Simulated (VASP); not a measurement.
A run of VASP 6.6.1:

INCAR

```
PREC = Accurate
ENCUT = 600
EDIFF = 1E-6
ISMEAR = -1
SIGMA = 0.02
LREAL = False
LASPH = True
NELM = 60
ALGO = Normal
ISIF = 3
LWAVE = False
LCHARG = False
GGA = PE
IBRION = 2
NSW = 80
EDIFFG = -0.005
```

The input KPOINTS:

```
regular mesh
0
Gamma
  6 6 6
```

POSCAR

```
Ga4AsN3
1.0
    4.5233084190      0.0000000000      0.0000000000
    0.0000000000      4.5233084190      0.0000000000
    0.0000000000      0.0000000000      4.5233084190
N Ga As
3 4 1
Direct
    0.5000000000      0.0000000000      0.0000000000
    0.0000000000      0.5000000000      0.0000000000
    0.0000000000      0.0000000000      0.5000000000
    0.2500000000      0.7500000000      0.7500000000
    0.7500000000      0.2500000000      0.7500000000
    0.7500000000      0.7500000000      0.2500000000
    0.2500000000      0.2500000000      0.2500000000
    0.5000000000      0.5000000000      0.5000000000
```

Potentials or basis: VASP PAW PBE potentials, release 64 (N, Ga_d, As).

Run with:

```console
$ cat potpaw_PBE.64/N/POTCAR potpaw_PBE.64/Ga_d/POTCAR potpaw_PBE.64/As/POTCAR > POTCAR
$ mpirun -np 1 vasp_std > vasp.out
```

Hardware: 1 thread of AMD EPYC 9R45 96-Core Processor (Zen 5), on a shared host.

Task: How long does it take, and how much memory?

Result: It took 6.6 min on 1 thread of AMD EPYC 9R45 96-Core Processor (Zen 5) (shared host), peak memory 0.23 GiB. Counts: scf iterations 116, k points 20, ion steps 14.
